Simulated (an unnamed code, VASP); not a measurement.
**Two plane-wave programs on B3As4**

Contents of INCAR:

```
PREC     = Accurate       # precision mode
ENCUT    = 500            # plane-wave cutoff, eV
EDIFF    = 1E-6           # SCF threshold, eV
ISMEAR   = 0              # smearing method
SIGMA    = 0.1            # smearing width, eV
LREAL    = F              # projectors in reciprocal space
LASPH    = T              # aspherical terms in the spheres
NELM     = 120            # most SCF steps
ALGO     = Normal         # electronic algorithm
ISIF     = 2              # what is computed and relaxed
LWAVE    = F              # write WAVECAR
LCHARG   = F              # write CHGCAR
GGA      = PE             # functional
NBANDS   = 24             # bands
GGA_COMPAT= F
```

File KPOINTS:

```
Automatic mesh
0
Gamma
  6 6 2
```

File POSCAR:

```
B3As4
1.0
    3.3602428177      0.0000000000      0.0000000000
   -1.6801214088      2.9100556430      0.0000000000
    0.0000000000      0.0000000000     11.4483215342
B As
3 4
Direct
    0.0000000000      0.0000000000      0.0778613532
    0.0000000000      0.0000000000      0.9221386468
    0.0000000000      0.0000000000      0.5000000000
    0.3333333333      0.6666666667      0.3980137227
    0.6666666667      0.3333333333      0.6019862773
    0.6666666667      0.3333333333      0.8608278390
    0.3333333333      0.6666666667      0.1391721610
```

Input for the unnamed code:

```yaml
crystal:
  lattice:
    - [3.3602428177, 0.0, 0.0]
    - [-1.6801214088, 2.910055643, 0.0]
    - [0.0, 0.0, 11.4483215342]
  atoms:
    - { symbol: B, position: [0.0, 0.0, 0.0778613532] }
    - { symbol: B, position: [0.0, 0.0, 0.9221386468] }
    - { symbol: B, position: [0.0, 0.0, 0.5] }
    - { symbol: As, position: [0.3333333333, 0.6666666667, 0.3980137227] }
    - { symbol: As, position: [0.6666666667, 0.3333333333, 0.6019862773] }
    - { symbol: As, position: [0.6666666667, 0.3333333333, 0.860827839] }
    - { symbol: As, position: [0.3333333333, 0.6666666667, 0.139172161] }
basis:
  ecutwfc: 420
kpoints:
  mp_grid: { grid: [6, 6, 2] }
hamiltonian:
  xc: pbe
scf:
  occupations: { method: gaussian, width: 0.1 }
  lower_state_search: "off"
output:
  forces: true
  stress: true
  eigenvalues: true
```

Change from the starting cell: species swapped into the Nb3S4 type (P-3m1, No. 164).

Alike in both runs: task single point; functional PBE; k mesh 6 × 6 × 2; occupations gaussian, width 0.1 eV; no spin polarisation.

|  | VASP | unnamed code |
| --- | --- | --- |
| version | VASP 6.6.1 | unnamed code |
| potentials or method | VASP PAW PBE potentials, release 64 (B, As), cutoff 500 eV | scalar-relativistic, plane waves, PAW |
| valence electrons in the cell | 29 | 69 |

```tsv
	VASP	unnamed code	unnamed code less VASP
gap on the k mesh at the Fermi level (eV)	none	none	-
pressure (GPa)	-0.5	-0.8	-0.33
traceless stress, the component that is largest in VASP (GPa)	-4.94	-4.80	+0.144
rms of the force components (eV/Å)	0.252	0.235	-0.0167
```

Atom by atom the forces differ by 0.021 eV/Å (rms over components). A gap of «none» marks a metal or a gap that the smearing closes. The functional is the same, so the differences come from potentials, cutoffs and numerics. VASP's potentials hold 29 valence electrons a cell and the unnamed code's 69, so a difference there can come from the potentials and not from the codes.

Cost of the runs:

|  | unnamed code | VASP |
| --- | --- | --- |
| wall time | 3.6 s | not given |
| run on | 1 thread | 1 core |
| processor | Arm Neoverse V1 | Intel Xeon Platinum 8375C (Ice Lake) |
| launch command | `dft run input.yaml --threads 1 --pin off --max-ram 2560MiB --backend cpu --events-out ev --progress --plain --runs-dir out` | `mpirun -np 1 vasp_std > vasp.out` |

Each time is that of a single run on a host shared with other jobs, which can slow it. A run may also have computed things that aren't shown. The unnamed code was a development build. These times show the scale of the cost.
